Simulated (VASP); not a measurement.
# Na3Ti (Pm-3m) in VASP: further runs, part 2 of 2

VASP 6.6.1. Earlier steps stand in the parts before.

## Step 3: Single point, PBE

This run uses another cell than the first one, of 28.37 Å³/atom.

The input, INCAR:

```
SYSTEM = Na3Ti
PREC     = Accurate       ! precision mode
ENCUT    = 520            ! plane-wave cutoff, eV
EDIFF    = 1E-6           ! SCF threshold, eV
ISMEAR   = 0              ! smearing method
SIGMA    = 0.1            ! smearing width, eV
LREAL    = .False.        ! projectors in reciprocal space
LASPH    = .True.         ! aspherical terms in the spheres
NELM     = 100            ! most SCF steps
ALGO     = Normal         ! electronic algorithm
ISIF     = 2              ! what is computed and relaxed
LWAVE    = .False.        ! write WAVECAR
LCHARG   = .False.        ! write CHGCAR
GGA      = PE             ! functional
NBANDS   = 24             ! bands
```

The input, KPOINTS:

```
Automatic mesh
0
Gamma
  4 4 4
  0 0 0
```

The input, POSCAR:

```
Na3Ti
1.0
    4.8417030743      0.0000000000      0.0000000000
    0.0000000000      4.8417030743      0.0000000000
    0.0000000000      0.0000000000      4.8417030743
Na Ti
3 1
Direct
    0.0000000000      0.5000000000      0.5000000000
    0.5000000000      0.0000000000      0.5000000000
    0.5000000000      0.5000000000      0.0000000000
    0.0000000000      0.0000000000      0.0000000000
```

Potentials or basis: VASP PAW PBE potentials, release 64 (Na_pv, Ti_sv).

Launch:

```bash
$ cat potpaw_PBE.64/Na_pv/POTCAR potpaw_PBE.64/Ti_sv/POTCAR > POTCAR
$ mpirun -np 1 vasp_std > vasp.out
```

OUTCAR:

```text
SYSTEM = Na3Ti
   PREC = Accurate
   ENCUT = 520
   EDIFF = 1E-6
   ISMEAR = 0
   LREAL = .False.
   LASPH = .True.
   NELM = 100
   ISIF = 2
   GGA = PE

 ion  position               nearest neighbor table
   1  0.000  0.500  0.500-
   2  0.500  0.000  0.500-
   3  0.500  0.500  0.000-
   4  0.000  0.000  0.000-

  LATTYP: Found a simple cubic cell.
 ALAT       =     4.8417030743

  Lattice vectors:

 A1 = (   4.8417030743,   0.0000000000,   0.0000000000)
 A2 = (   0.0000000000,   4.8417030743,   0.0000000000)
 A3 = (   0.0000000000,   0.0000000000,   4.8417030743)

Analysis of symmetry for initial positions (statically):
=====================================================================
 Subroutine PRICEL returns:
 Original cell was already a primitive cell.

 Routine SETGRP: Setting up the symmetry group for a
 simple cubic supercell.

 Subroutine GETGRP returns: Found 48 space group operations
 (whereof 48 operations were pure point group operations)
 out of a pool of 48 trial point group operations.

The static configuration has the point symmetry O_h .

Analysis of symmetry for dynamics (positions and initial velocities):
=====================================================================
 Subroutine PRICEL returns:
 Original cell was already a primitive cell.

 Routine SETGRP: Setting up the symmetry group for a
 simple cubic supercell.

 Subroutine GETGRP returns: Found 48 space group operations
 (whereof 48 operations were pure point group operations)
 out of a pool of 48 trial point group operations.

The dynamic configuration has the point symmetry O_h .

 Subroutine INISYM returns: Found 48 space group operations
 (whereof 48 operations are pure point group operations),
 and found     1 'primitive' translations

----------------------------------------------------------------------------------------

                                     Primitive cell

  volume of cell :     113.4996

  direct lattice vectors                    reciprocal lattice vectors
     4.841703074  0.000000000  0.000000000     0.206538894  0.000000000  0.000000000
     0.000000000  4.841703074  0.000000000     0.000000000  0.206538894  0.000000000
     0.000000000  0.000000000  4.841703074     0.000000000  0.000000000  0.206538894

  length of vectors
     4.841703074  4.841703074  4.841703074     0.206538894  0.206538894  0.206538894

  position of ions in fractional coordinates (direct lattice)
     0.000000000  0.500000000  0.500000000
     0.500000000  0.000000000  0.500000000
     0.500000000  0.500000000  0.000000000
     0.000000000  0.000000000  0.000000000

  ion indices of the primitive-cell ions
   primitive index   ion index
                 1           1
                 2           2
                 3           3
                 4           4

----------------------------------------------------------------------------------------

 KPOINTS: Automatic mesh

Automatic generation of k-mesh.
 Grid dimensions read from file:
 generate k-points for:    4    4    4

 Generating k-lattice:

  Cartesian coordinates                     Fractional coordinates (reciprocal lattice)
     0.051634724  0.000000000  0.000000000     0.250000000  0.000000000  0.000000000
     0.000000000  0.051634724  0.000000000     0.000000000  0.250000000  0.000000000
     0.000000000  0.000000000  0.051634724     0.000000000  0.000000000  0.250000000

  Length of vectors
     0.051634724  0.051634724  0.051634724

  Shift w.r.t. Gamma in fractional coordinates (k-lattice)
     0.000000000  0.000000000  0.000000000

 Subroutine IBZKPT returns following result:
 ===========================================

 Found     10 irreducible k-points:

 Following reciprocal coordinates:
            Coordinates               Weight
  0.000000  0.000000  0.000000      1.000000
  0.250000  0.000000  0.000000      6.000000
  0.500000  0.000000  0.000000      3.000000
  0.250000  0.250000  0.000000     12.000000
  0.500000  0.250000  0.000000     12.000000
  0.500000  0.500000  0.000000      3.000000
  0.250000  0.250000  0.250000      8.000000
  0.500000  0.250000  0.250000     12.000000
  0.500000  0.500000  0.250000      6.000000
  0.500000  0.500000  0.500000      1.000000
   k-points           NKPTS =     10   k-points in BZ     NKDIM =     10   number of bands    NBANDS=     24
   number of dos      NEDOS =    301   number of ions     NIONS =      4
   total plane-waves  NPLWV =  46656
   dimension x,y,z NGX =    36 NGY =   36 NGZ =   36
   dimension x,y,z NGXF=    72 NGYF=   72 NGZF=   72
   ions per type =               3   1
   NGX,Y,Z   is equivalent  to a cutoff of  12.36, 12.36, 12.36 a.u.
   NGXF,Y,Z  is equivalent  to a cutoff of  24.72, 24.72, 24.72 a.u.
 SYSTEM =  Na3Ti
   PREC   = accura    normal or accurate (medium, high low for compatibility)
   ISTART =      0    job   : 0-new  1-cont  2-samecut
   ICHARG =      2    charge: 1-file 2-atom 10-const
   ISPIN  =      1    spin polarized calculation?
   LNONCOLLINEAR =      F non collinear calculations
   LSORBIT =      F    spin-orbit coupling
   LASPH  =      T    aspherical Exc in radial PAW
   ENCUT  =  520.0 eV  38.22 Ry    6.18 a.u.   9.00  9.00  9.00*2*pi/ulx,y,z
   NELM   =    100;   NELMIN=  2; NELMDL= -5     # of ELM steps
   EDIFF  = 0.1E-05   stopping-criterion for ELM
   LREAL  =      F    real-space projection
   EDIFFG = 0.1E-04   stopping-criterion for IOM
   NSW    =      0    number of steps for IOM
   IBRION =     -1    ionic relax: 0-MD 1-quasi-New 2-CG
   NFREE  =      0    steps in history (QN), initial steepest desc. (CG)
   ISIF   =      2    stress and relaxation
   ISYM   =      2    0-nonsym 1-usesym 2-fastsym
   POTIM  = 0.5000    time-step for ionic-motion
   TEBEG  =    0.0;   TEEND  =   0.0 temperature during run
   PSTRESS=    0.0 pullay stress
   NELECT =      33.0000    total number of electrons
   NUPDOWN=      -1.0000    fix difference up-down
   EMIN   =  10.00;   EMAX   =-10.00  energy-range for DOS
   EFERMI =   0.00;   METHOD = LEGACY
   ISMEAR =     0;   SIGMA  =   0.10  broadening in eV -4-tet -1-fermi 0-gaus
   EFERMI_NEDOS =   21; number of points for ismear=-14 and -15
   IALGO  =     38    algorithm
   IMIX   =      4    mixing-type and parameters
     AMIX     =   0.40;   BMIX     =  1.00
     AMIX_MAG =   1.60;   BMIX_MAG =  1.00
  volume/ion in A,a.u.               =      28.37       191.48
  Fermi-wavevector in a.u.,A,eV,Ry     =   1.084546  2.049495 16.003718  1.176240
  Thomas-Fermi vector in A             =   2.220639
   LORBIT       =      0    0 simple, 1 ext, 2 COOP (PROOUT), +10 PAW based schemes
   GGA     = PE    functional components
   LHFCALC =     F    Hartree Fock is set to
   AEXX    =    0.0000 exact exchange contribution
   IVDW    =     0    specifies the selected vdW correction
   LEPSILON=     F    determine dielectric tensor
   LRPA    =     F    only Hartree local field effects (RPA)
 non-spin polarized calculation
 Gauss-broadening in eV      SIGMA  =   0.10
  energy-cutoff  :      520.00
  volume of cell :      113.50
 maximum number of plane-waves:      3112
   NGX = 19   NGY = 19   NGZ = 19

 number of electron      32.9999928 magnetization

 Free energy of the ion-electron system (eV)
  ---------------------------------------------------
  ext. energy  EPLUGINS =         0.00000000
  ---------------------------------------------------
  free energy    TOTEN  =        -8.54631064 eV

  energy without entropy =       -8.50989168  energy(sigma->0) =       -8.52810116

 E-fermi :   1.6532     XC(G=0):  -7.7851

 val. band max:        1.6412791036   @ k =   0.5000   0.2500   0.0000
 cond. band min:       1.7190919238   @ k =   0.2500   0.2500   0.0000
 fundamental gap:      0.0778128202
 Fermi energy:         1.6532262162

 k-point     1 :       0.0000    0.0000    0.0000
  band No.  band energies     occupation
      1     -55.9858      2.00000
      2     -32.2407      2.00000
      3     -32.2407      2.00000
      4     -32.2407      2.00000
      5     -22.4767      2.00000
      6     -22.4767      2.00000
[... 16 lines left out ...]
     23       4.3035      0.00000
     24       6.4718      0.00000
[... 220 lines left out ...]
      2     -32.2414      2.00000
      3     -32.2414      2.00000
      4     -32.2414      2.00000
      5     -22.5138      2.00000
      6     -22.4435      2.00000
[... 16 lines left out ...]
     23       2.7464      0.00000
     24       4.8938      0.00000

------------------------ aborting loop because EDIFF is reached ----------------------------------------

  FORCE on cell =-STRESS in cart. coord.  units (eV):
  Direction    XX          YY          ZZ          XY          YZ          ZX
  --------------------------------------------------------------------------------------
  -------------------------------------------------------------------------------------
  Total       -0.0080220     -0.0080220     -0.0080220      0.0000000     -0.0000000      0.0000000
  in kB       -0.1132396     -0.1132396     -0.1132396      0.0000000     -0.0000000      0.0000000
  external PRESSURE =      -0.1132396 kB  Pullay stress =       0.0000000 kB

 VOLUME and BASIS-vectors are now :
 -----------------------------------------------------------------------------
  energy-cutoff  :      520.00
  volume of cell :      113.50
      direct lattice vectors                 reciprocal lattice vectors
     4.841703074  0.000000000  0.000000000     0.206538894  0.000000000  0.000000000
     0.000000000  4.841703074  0.000000000     0.000000000  0.206538894  0.000000000
     0.000000000  0.000000000  4.841703074     0.000000000  0.000000000  0.206538894

 POSITION                                       TOTAL-FORCE (eV/Angst)
 -----------------------------------------------------------------------------------
      0.00000      2.42085      2.42085         0.000000      0.000000      0.000000
      2.42085      0.00000      2.42085         0.000000      0.000000      0.000000
      2.42085      2.42085      0.00000         0.000000      0.000000      0.000000
      0.00000      0.00000      0.00000         0.000000      0.000000      0.000000
 -----------------------------------------------------------------------------------
    total drift:                                0.000000      0.000000      0.000000

  FREE ENERGIE OF THE ION-ELECTRON SYSTEM (eV)
  ---------------------------------------------------
  free  energy   TOTEN  =        -8.5463106430 eV

  energy  without entropy=       -8.5098916832  energy(sigma->0) =       -8.52810116
```

Run time: 28 s. Hardware: 1 thread of Intel Xeon 8259CL, shared host; peak memory 0.21 GiB.

Results:

```yaml
Free_energy: -8.5463 eV
Pressure: 0.0 GPa
Band_gap_on_the_k_mesh: zero (an odd number of electrons rules out a gap without spin polarisation)
```

## Step 4: Relaxation of cell and atoms, PBE

The input, INCAR:

```
SYSTEM = Na3Ti
  PREC = Accurate
  ENCUT = 600
  EDIFF = 1E-6
  ISMEAR = 0
  SIGMA = 0.1
  LREAL = .FALSE.
  LASPH = .TRUE.
  NELM = 80
  ALGO = Normal
  ISIF = 3
  LWAVE = .FALSE.
  LCHARG = .FALSE.
  GGA = PE
  IBRION = 2
  NSW = 90
  EDIFFG = -0.04
```

The input, KPOINTS:

```
Automatic mesh
0
G
  4 4 4
  0 0 0
```

The input, POSCAR:

```
Na3Ti
1.0
    4.2159504304      0.0000000000      0.0000000000
    0.0000000000      4.2159504304      0.0000000000
    0.0000000000      0.0000000000      4.2159504304
Na Ti
3 1
Direct
    0.0000000000      0.5000000000      0.5000000000
    0.5000000000      0.0000000000      0.5000000000
    0.5000000000      0.5000000000      0.0000000000
    0.0000000000      0.0000000000      0.0000000000
```

Launch:

```bash
$ cat potpaw_PBE.64/Na_pv/POTCAR potpaw_PBE.64/Ti_sv/POTCAR > POTCAR
$ mpirun -np 1 vasp_std > vasp.out
```

Wall time 2.4 min (1 thread of Intel Xeon 8259CL, shared host); peak memory 0.21 GiB.

Results (log left out):

```
Free energy                           : -8.5362 eV
Relaxed volume                        : 28.32 Å³/atom
Relaxed cell                          : a = 4.839 Å, b = 4.839 Å, c = 4.839 Å, α = 90.00°, β = 90.00°, γ = 90.00°
Space group after relaxing (to 0.1 Å) : Pm-3m (No. 221)
Energy gained by relaxing             : 328.0 meV/atom
Ionic steps                           : 5
Pressure after relaxing               : -0.1 GPa
Band gap on the k mesh                : zero (an odd number of electrons rules out a gap without spin polarisation)
```

The path:
| step | energy change (eV) | largest force (eV/Å) | pressure (GPa) | volume (Å³) |
| --- | --- | --- | --- | --- |
| 1 | 0.0000 | 0.0000 | 15.42 | 74.94 |
| 2 | -1.0858 | 0.0000 | 3.75 | 96.24 |
| 3 | -1.2955 | 0.0000 | 0.94 | 107.14 |
| 4 | -1.3115 | 0.0000 | 0.23 | 111.58 |
| 5 | -1.3121 | 0.0000 | -0.08 | 113.29 |

Final structure:
```xyz
4
Lattice="4.8387 0.0000 0.0000 0.0000 4.8387 0.0000 0.0000 0.0000 4.8387" Properties=species:S:1:pos:R:3 pbc="T T T"
Na    0.0000    2.4193    2.4193
Na    2.4193    0.0000    2.4193
Na    2.4193    2.4193    0.0000
Ti    0.0000    0.0000    0.0000
```

Levels at points of the mesh, in eV from the Fermi level:
```
           k point  band 13  band 14  band 15  band 16  band 17  band 18  band 19  band 20
(0.00, 0.00, 0.00)   -24.06    -3.95    -0.27    -0.27     0.42     0.42     0.42     2.16
(0.50, 0.00, 0.00)   -24.06    -2.58    -1.97    -0.15     0.18     0.18     0.46     0.59
(0.50, 0.50, 0.00)   -24.04    -1.35    -0.98    -0.56    -0.56     0.25     0.25     0.55
(0.50, 0.50, 0.50)   -24.04    -0.38    -0.38    -0.38     0.33     0.56     0.56     0.56
```

Caveat: the k points lie up to 0.32 Å⁻¹ apart in the final cell, too coarse for converged energies and pressures of a metal; the volume moved by over 15 % at a fixed basis, so the end points are rough.

## Step 5: Single point, PBE

This run uses another cell than the first one, of 28.37 Å³/atom.

The input, INCAR:

```
PREC = Accurate ; ENCUT = 520
EDIFF = 1E-6 ; ISMEAR = 0
SIGMA = 0.1 ; LREAL = False
LASPH = True ; NELM = 60
ALGO = Fast ; ISIF = 2
LWAVE = False ; LCHARG = False
GGA = PE ; NBANDS = 24
```

The input, KPOINTS:

```
Automatic mesh
0
Gamma
  10 10 10
```

The input, POSCAR:

```
Na3Ti
1.0
    4.8417030743      0.0000000000      0.0000000000
    0.0000000000      4.8417030743      0.0000000000
    0.0000000000      0.0000000000      4.8417030743
Na Ti
3 1
Direct
    0.0000000000      0.5000000000      0.5000000000
    0.5000000000      0.0000000000      0.5000000000
    0.5000000000      0.5000000000      0.0000000000
    0.0000000000      0.0000000000      0.0000000000
```

Launch:

```bash
$ cat potpaw_PBE.64/Na_pv/POTCAR potpaw_PBE.64/Ti_sv/POTCAR > POTCAR
$ mpirun -np 1 vasp_std > vasp.out
```

Run time: 4.3 min. Hardware: 1 thread of Intel Xeon 8259CL, shared host; peak memory 0.29 GiB.

Results (log left out):

```
Free energy            : -8.5563 eV
Pressure               : 0.0 GPa
Band gap on the k mesh : zero (an odd number of electrons rules out a gap without spin polarisation)
```

Levels at points of the mesh, in eV from the Fermi level:
```csv
k point,band 13,band 14,band 15,band 16,band 17,band 18,band 19,band 20
"(0.00, 0.00, 0.00)",-24.08,-3.96,-0.29,-0.29,0.40,0.40,0.40,2.14
"(0.50, 0.00, 0.00)",-24.08,-2.60,-1.99,-0.17,0.16,0.16,0.44,0.56
"(0.50, 0.50, 0.00)",-24.07,-1.36,-1.00,-0.57,-0.57,0.23,0.23,0.52
"(0.50, 0.50, 0.50)",-24.07,-0.39,-0.39,-0.39,0.31,0.54,0.54,0.54
```

## Step 6: The runs side by side

```tsv
task	cell	k mesh	cutoff (eV)	gap on the mesh (eV)	pressure (GPa)
single point	a = 4.216 Å, 4 atoms	4 × 4 × 4	520	none	15.4
single point	a = 4.842 Å, 4 atoms	4 × 4 × 4	520	none	0.0
relaxation of cell and atoms	relaxed from a = 4.216 Å, 4 atoms	4 × 4 × 4	600	none	-0.1
single point	a = 4.842 Å, 4 atoms	10 × 10 × 10	520	none	0.0
```

Alike in all rows: level PBE; potentials or basis VASP PAW PBE potentials, release 64 (Na_pv, Ti_sv); no spin polarisation; smearing gaussian 0.1 eV.

Caveats: some runs use coarse meshes; the volume moved by over 15 % at a fixed basis, so the end points are rough (at least some runs).

Total energies depend on the potentials used, so only differences within one code and one set of settings carry meaning.

The gap in the log of VASP goes by the Fermi energy; the results here count the filled bands.